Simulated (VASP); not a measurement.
Runs of VASP 6.6.1 on InP. The structure is that of space group Fm-3m (No. 225), or close to it. The cells are those of the table. 

```tsv
task	level	cell	k mesh	cutoff (eV)	grid for exact exchange (PRECFOCK)	share of exact exchange	screening parameter	second try	gap on the mesh (eV)	pressure (GPa)
single point	PBE0	a = 3.874 Å, angles 60.0°, 2 atoms	4 × 4 × 4	520	Normal	0.25	-	-	none	(a)
single point	HSE06	a = 3.889 Å, angles 60.0°, 2 atoms	6 × 6 × 6	520	Normal	0.25	0.2079 1/Å	-	none	-0.6
single point	PBEsol	a = 3.967 Å, angles 60.0°, 2 atoms	8 × 8 × 8	520	-	-	-	-	none	-5.7
relaxation of cell and atoms	PBEsol-based global hybrid with 25 % exact exchange	relaxed from a = 3.916 Å, angles 60.0°, 2 atoms	4 × 4 × 4	510	Normal	0.25	-	not_converged	none	0.0
single point	PBE0	a = 3.916 Å, angles 60.0°, 2 atoms	4 × 4 × 4	520	Normal	0.25	-	-	none	-2.9
```

Alike in all rows: potentials or basis VASP PAW PBE potentials, release 64 (In_d, P); no spin polarisation; smearing fermi-dirac 0.05 eV.

Q: Estimate the missing entries.

A: (a) -0.2.

Caveats: some runs use coarse meshes; the PAW data sets were made with another functional, which shifts forces and pressure a little; spin-orbit coupling is left out, which moves the levels of the heavy elements; the cell stands under tension (at least some runs).

A k mesh can miss the band edges, and the runs leave out spin-orbit coupling on In.

A gap of «none» marks levels without a gap at the run's occupations.

Run times: 5 timed runs behind this (inputs of 2 atoms) took 14 s to 62 min of wall time each (median 16 min), on 1 to 4 MPI ranks of various AMD EPYC and Intel Xeon processors. Among them: PBEsol single point, 14 s on one MPI rank; PBE0 single point (2 runs), 16 min each on one MPI rank; HSE06 single point, 62 min on one MPI rank. The times give a sense of scale, and aren't a controlled comparison. The hosts were shared, so the times are rough.
